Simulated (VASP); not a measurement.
# SnO2 (R-3m) in VASP: notebook

SnO2 is run at these levels: AM05, LDA; tasks: equation of state, elastic constants.

Program: VASP 6.6.1. These are calculated values, not measurements. Logs are shortened: lines on timing, memory, paths and dates and some standing lists are left out, and cuts for length are marked.

### 1 The cell of the first run

The structure is trigonal, space group R-3m (No. 166). Conventional cell: a = 3.234 Å, b = 3.234 Å, c = 14.402 Å, α = 90.00°, β = 90.00°, γ = 120.00°. Sn (site symmetry -3m) has 6 O at 2.13 Å within 2.8 Å. Within 2.8 Å of O (site symmetry 3m) lie 3 Sn at 2.13 Å and 3 O at 2.76 Å.

### 2 Equation of state, AM05

POSCAR.step1

```
SnO2
1.0
    1.5727666559      0.9080372522      4.6690027064
   -1.5727666559      0.9080372522      4.6690027064
    0.0000000000     -1.8160745044      4.6690027064
Sn O
1 2
Direct
    0.5000000000      0.5000000000      0.5000000000
    0.7628300000      0.7628300000      0.7628300000
    0.2371700000      0.2371700000      0.2371700000
```

POSCAR.step2

```
SnO2
1.0
    1.5952377869      0.9210109657      4.7357117578
   -1.5952377869      0.9210109657      4.7357117578
    0.0000000000     -1.8420219315      4.7357117578
Sn O
1 2
Direct
    0.5000000000      0.5000000000      0.5000000000
    0.7628300000      0.7628300000      0.7628300000
    0.2371700000      0.2371700000      0.2371700000
```

POSCAR.step3

```
SnO2
1.0
    1.6170930752      0.9336291223      4.8005925840
   -1.6170930752      0.9336291223      4.8005925840
    0.0000000000     -1.8672582446      4.8005925840
Sn O
1 2
Direct
    0.5000000000      0.5000000000      0.5000000000
    0.7628300000      0.7628300000      0.7628300000
    0.2371700000      0.2371700000      0.2371700000
```

POSCAR.step4

```
SnO2
1.0
    1.6383730560      0.9459151249      4.8637655204
   -1.6383730560      0.9459151249      4.8637655204
    0.0000000000     -1.8918302499      4.8637655204
Sn O
1 2
Direct
    0.5000000000      0.5000000000      0.5000000000
    0.7628300000      0.7628300000      0.7628300000
    0.2371700000      0.2371700000      0.2371700000
```

POSCAR.step5

```
SnO2
1.0
    1.6591141573      0.9578900053      4.9253387091
   -1.6591141573      0.9578900053      4.9253387091
    0.0000000000     -1.9157800107      4.9253387091
Sn O
1 2
Direct
    0.5000000000      0.5000000000      0.5000000000
    0.7628300000      0.7628300000      0.7628300000
    0.2371700000      0.2371700000      0.2371700000
```

INCAR

```
SYSTEM = SnO2
ALGO     = Normal         ! electronic algorithm
EDIFF    = 1E-6           ! SCF threshold, eV
EFERMI   = MIDGAP       
ENCUT    = 520            ! plane-wave cutoff, eV
GGA      = AM             ! functional
GGA_COMPAT= .False.      
ISIF     = 2              ! what is computed and relaxed
ISMEAR   = 0              ! smearing method
KPAR     = 8            
LASPH    = .True.         ! aspherical terms in the spheres
LCHARG   = .False.        ! write CHGCAR
LREAL    = .False.        ! projectors in reciprocal space
LWAVE    = .False.        ! write WAVECAR
NELM     = 120            ! most SCF steps
NSW      = 0              ! ionic steps
PREC     = Accurate       ! precision mode
SIGMA    = 0.03           ! smearing width, eV
```

KPOINTS

```
Automatic mesh
0
Gamma
  8 8 8
  0 0 0
```

Potentials or basis: VASP PAW PBE potentials, release 64 (Sn_d, O).

Launch:

```console
> cat potpaw_PBE.64/Sn_d/POTCAR potpaw_PBE.64/O/POTCAR > POTCAR
> cp POSCAR.step1 POSCAR
> mpirun -np 8 vasp_std > vasp.out
> cp POSCAR.step2 POSCAR
> mpirun -np 8 vasp_std > vasp.out
> cp POSCAR.step3 POSCAR
> mpirun -np 8 vasp_std > vasp.out
> cp POSCAR.step4 POSCAR
> mpirun -np 8 vasp_std > vasp.out
> cp POSCAR.step5 POSCAR
> mpirun -np 8 vasp_std > vasp.out
```

OUTCAR:

```text
SYSTEM = SnO2
   EDIFF = 1E-6
   EFERMI = MIDGAP
   ENCUT = 520
   GGA = AM
   ISIF = 2
   ISMEAR = 0
   LASPH = .True.
   LREAL = .False.
   NELM = 120
   NSW = 0
   PREC = Accurate

 Found     65 irreducible k-points:

 Following reciprocal coordinates:
            Coordinates               Weight
  0.000000  0.000000  0.000000      1.000000
  0.125000  0.000000  0.000000      6.000000
  0.250000  0.000000  0.000000      6.000000
  0.375000 -0.000000 -0.000000      6.000000
  0.500000  0.000000  0.000000      3.000000
  0.125000  0.125000  0.000000      6.000000
   k-points           NKPTS =     65   k-points in BZ     NKDIM =     65   number of bands    NBANDS=     17
   number of dos      NEDOS =    301   number of ions     NIONS =      3
   total plane-waves  NPLWV =  64000
   dimension x,y,z NGX =    40 NGY =   40 NGZ =   40
   dimension x,y,z NGXF=    80 NGYF=   80 NGZF=   80
   ions per type =               1   2
   NGX,Y,Z   is equivalent  to a cutoff of  12.58, 12.58, 12.58 a.u.
   NGXF,Y,Z  is equivalent  to a cutoff of  25.17, 25.17, 25.17 a.u.
 SYSTEM =  SnO2
   PREC   = accura    normal or accurate (medium, high low for compatibility)
   ISTART =      0    job   : 0-new  1-cont  2-samecut
   ICHARG =      2    charge: 1-file 2-atom 10-const
   ISPIN  =      1    spin polarized calculation?
   LNONCOLLINEAR =      F non collinear calculations
   LSORBIT =      F    spin-orbit coupling
   LASPH  =      T    aspherical Exc in radial PAW
   ENCUT  =  520.0 eV  38.22 Ry    6.18 a.u.   9.83  9.83  9.83*2*pi/ulx,y,z
   NELM   =    120;   NELMIN=  2; NELMDL=  0     # of ELM steps
   EDIFF  = 0.1E-05   stopping-criterion for ELM
   LREAL  =      F    real-space projection
   EDIFFG = 0.1E-04   stopping-criterion for IOM
   NSW    =      0    number of steps for IOM
   IBRION =     -1    ionic relax: 0-MD 1-quasi-New 2-CG
   NFREE  =      0    steps in history (QN), initial steepest desc. (CG)
   ISIF   =      2    stress and relaxation
   ISYM   =      2    0-nonsym 1-usesym 2-fastsym
   POTIM  = 0.5000    time-step for ionic-motion
   TEBEG  =    0.0;   TEEND  =   0.0 temperature during run

   SCALEE = 1.0000    scale energy and forces
   PSTRESS=    0.0 pullay stress
   NELECT =      26.0000    total number of electrons
   NUPDOWN=      -1.0000    fix difference up-down
   EMIN   =  10.00;   EMAX   =-10.00  energy-range for DOS
   EFERMI =   0.00;   METHOD = MIDGAP
   ISMEAR =     0;   SIGMA  =   0.03  broadening in eV -4-tet -1-fermi 0-gaus
   EFERMI_NEDOS =   21; number of points for ismear=-14 and -15
   IALGO  =     38    algorithm
   IMIX   =      4    mixing-type and parameters
     AMIX     =   0.40;   BMIX     =  1.00
     AMIX_MAG =   1.60;   BMIX_MAG =  1.00
  volume/ion in A,a.u.               =      15.66       105.65
  Fermi-wavevector in a.u.,A,eV,Ry     =   1.344228  2.540222 24.585024  1.806948
  Thomas-Fermi vector in A             =   2.472238
   LORBIT       =      0    0 simple, 1 ext, 2 COOP (PROOUT), +10 PAW based schemes
   GGA     = AM    functional components
   LHFCALC =     F    Hartree Fock is set to
   AEXX    =    0.0000 exact exchange contribution
   IVDW    =     0    specifies the selected vdW correction
   LEPSILON=     F    determine dielectric tensor
   LRPA    =     F    only Hartree local field effects (RPA)

   CSHIFT  =0.1000    complex shift for real part using Kramers Kronig

   OMEGAMAX=  -1.0    maximum frequency
 non-spin polarized calculation
 Gauss-broadening in eV      SIGMA  =   0.03
  energy-cutoff  :      520.00
  volume of cell :       46.97
 maximum number of plane-waves:      1290
   NGX = 19   NGY = 19   NGZ = 19

 number of electron      25.9999993 magnetization

 Free energy of the ion-electron system (eV)
  ---------------------------------------------------
  ext. energy  EPLUGINS =         0.00000000
  ---------------------------------------------------
  free energy    TOTEN  =       -18.52856415 eV

  energy without entropy =      -18.52856415  energy(sigma->0) =      -18.52856415

 E-fermi :   3.2927     XC(G=0):  -9.6615

 val. band max:        2.5525791648   @ k =  -0.1250   0.1250   0.0000
 cond. band min:       4.0328806316   @ k =   0.0000   0.0000   0.0000
 fundamental gap:      1.4803014667
 Fermi energy:         3.2927298982

 k-point     1 :       0.0000    0.0000    0.0000
  band No.  band energies     occupation
      1     -17.4436      2.00000
      2     -17.2924      2.00000
      3     -17.2924      2.00000
      4     -17.1826      2.00000
      5     -17.1826      2.00000
      6     -14.9205      2.00000
[... 9 lines left out ...]
     16      12.7453      0.00000
     17      12.7479      0.00000

 k-point     2 :       0.1250    0.0000    0.0000
  band No.  band energies     occupation
      1     -17.4201      2.00000
      2     -17.3648      2.00000
      3     -17.2705      2.00000
      4     -17.1992      2.00000
      5     -17.1802      2.00000
      6     -14.8080      2.00000
[... 9 lines left out ...]
     16      11.6931      0.00000
     17      13.0201      0.00000

 k-point     3 :       0.2500    0.0000    0.0000
  band No.  band energies     occupation
      1     -17.5967      2.00000
      2     -17.3166      2.00000
      3     -17.2433      2.00000
      4     -17.2157      2.00000
      5     -17.1477      2.00000
      6     -14.4757      2.00000
[... 9 lines left out ...]
     16      10.8725      0.00000
     17      13.5974      0.00000

 k-point     4 :       0.3750   -0.0000   -0.0000
  band No.  band energies     occupation
      1     -17.7843      2.00000
      2     -17.2895      2.00000
      3     -17.2446      2.00000
      4     -17.1870      2.00000
      5     -17.0851      2.00000
      6     -14.0342      2.00000
[... 9 lines left out ...]
     16      11.4986      0.00000
     17      14.0466      0.00000

 k-point     5 :       0.5000    0.0000    0.0000
  band No.  band energies     occupation
      1     -17.8573      2.00000
      2     -17.2930      2.00000
      3     -17.2480      2.00000
      4     -17.1625      2.00000
      5     -17.0561      2.00000
      6     -13.8012      2.00000
[... 9 lines left out ...]
     16      11.9692      0.00000
     17      14.2607      0.00000

 k-point     6 :       0.1250    0.1250    0.0000
  band No.  band energies     occupation
      1     -17.4203      2.00000
      2     -17.3646      2.00000
      3     -17.2705      2.00000
      4     -17.1992      2.00000
      5     -17.1801      2.00000
      6     -14.8051      2.00000
[... 9 lines left out ...]
     16      11.7021      0.00000
     17      13.0390      0.00000

 [... further k-points ...]

------------------------ aborting loop because EDIFF is reached ----------------------------------------

  FORCE on cell =-STRESS in cart. coord.  units (eV):
  Direction    XX          YY          ZZ          XY          YZ          ZX
  --------------------------------------------------------------------------------------
  -------------------------------------------------------------------------------------
  Total       -4.4621592     -4.4621592     -2.3156012      0.0000000      0.0000000      0.0000000
  in kB     -152.2216342   -152.2216342    -78.9941778      0.0000000      0.0000000      0.0000000
  external PRESSURE =    -127.8124820 kB  Pullay stress =       0.0000000 kB

 VOLUME and BASIS-vectors are now :
 -----------------------------------------------------------------------------
  energy-cutoff  :      520.00
  volume of cell :       46.97
      direct lattice vectors                 reciprocal lattice vectors
     1.659114157  0.957890005  4.925338709     0.301365640  0.173993533  0.067677241
    -1.659114157  0.957890005  4.925338709    -0.301365640  0.173993533  0.067677241
     0.000000000 -1.915780011  4.925338709     0.000000000 -0.347987067  0.067677241

 POSITION                                       TOTAL-FORCE (eV/Angst)
 -----------------------------------------------------------------------------------
      0.00000     -0.00000      7.38801        -0.000000     -0.000000      0.000000
      0.00000     -0.00000     11.27159         0.000000     -0.000000      1.068741
      0.00000     -0.00000      3.50443         0.000000      0.000000     -1.068741
 -----------------------------------------------------------------------------------
    total drift:                                0.000000      0.000000      0.000000

  FREE ENERGIE OF THE ION-ELECTRON SYSTEM (eV)
  ---------------------------------------------------
  free  energy   TOTEN  =       -18.5285641524 eV

  energy  without entropy=      -18.5285641524  energy(sigma->0) =      -18.52856415
```

OUTCAR.step1:

```text
SYSTEM = SnO2
   EDIFF = 1E-6
   EFERMI = MIDGAP
   ENCUT = 520
   GGA = AM
   ISIF = 2
   ISMEAR = 0
[... 239 lines left out ...]
      0.00000      0.00000      7.00350         0.000000      0.000000     -0.000000
      0.00000      0.00000     10.68497        -0.000000     -0.000000     -0.566748
      0.00000      0.00000      3.32204        -0.000000      0.000000      0.566748
 -----------------------------------------------------------------------------------
    total drift:                                0.000000      0.000000      0.000000

  FREE ENERGIE OF THE ION-ELECTRON SYSTEM (eV)
  ---------------------------------------------------
  free  energy   TOTEN  =       -18.6732387606 eV

  energy  without entropy=      -18.6732387606  energy(sigma->0) =      -18.67323876
```

It took 96 s on 8 MPI ranks of Intel Xeon 6975P-C (Granite Rapids), shared host; peak memory 0.27 GiB.

What came out:

```yaml
Equilibrium_volume: 14.08 Å³/atom
Bulk_modulus_at_fixed_shape_and_positions: 153 GPa
Pressure_derivative_of_the_bulk_modulus: "4.8 (rough: it moves with the points fitted)"
```

Energy against volume, from the lowest point:
```tsv
volume (Å³/atom)	energy (meV/atom)
13.336	19.68
13.916	0.00
14.496	4.75
15.075	28.76
15.655	67.91
```

Caveat: the cell was scaled at fixed shape and fractional positions, which overstates the stiffness of a crystal with free parameters, most of all of layers and chains; the PAW data sets were made with another functional, which shifts forces and pressure a little; spin-orbit coupling is left out, which moves the levels of the heavy elements.

(Continued in part 2 of 2.)
